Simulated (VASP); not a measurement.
TlRe3:

```
Tl Re
1.0
     4.13162    0.00000    0.00000
     0.00000    4.13162    0.00000
     0.00000    0.00000    4.13162
Tl Re
1 3
Cartesian
  0.0000 0.0000 0.0000
  0.0000 2.0658 2.0658
  2.0658 0.0000 2.0658
  2.0658 2.0658 0.0000
```

- Program: VASP 6.6.1
- Task: relaxation of cell and atoms
- Functional: PBE
- Potentials or basis: VASP PAW PBE potentials, release 64 (Tl_d, Re)
- Cutoff: 600 eV
- k mesh: 4 × 4 × 4
- Occupations: gaussian, width 0.1 eV
- Spin: no spin polarisation

At the start: pressure -14.5 GPa; volume 17.63 Å³/atom.

Problem. How do energy, volume and symmetry change on relaxing?

Solution. Over 4 steps the energy falls by 55.7 meV/atom and the volume is 16.50 Å³/atom (-6.4 %); space group Pm-3m (No. 221, to 0.1 Å) before and after.

The path:
| step | energy change (eV) | largest force (eV/Å) | pressure (GPa) | volume (Å³) |
| --- | --- | --- | --- | --- |
| 1 | 0.0000 | 0.0000 | -14.55 | 70.53 |
| 2 | 1.6506 | 0.0000 | 67.20 | 55.42 |
| 3 | -0.2217 | 0.0000 | -1.18 | 66.25 |
| 4 | -0.2228 | 0.0000 | -0.28 | 66.01 |

Final structure:
```
CELL_PARAMETERS angstrom
4.04151 0.00000 0.00000
0.00000 4.04151 0.00000
0.00000 0.00000 4.04151
ATOMIC_POSITIONS crystal
Tl 0.00000 0.00000 0.00000
Re 0.00000 0.50000 0.50000
Re 0.50000 0.00000 0.50000
Re 0.50000 0.50000 0.00000
```

Caveat: the k points lie up to 0.39 Å⁻¹ apart in the final cell, too coarse for converged energies and pressures of a metal.

Cost: the PBE cell relaxation behind this (4 atoms in its input) took 3.3 min of wall time on one MPI rank of Intel Xeon 8481C. Launch command: `mpirun -np 1 vasp_std > vasp.out`. The host was shared, so the time is rough.
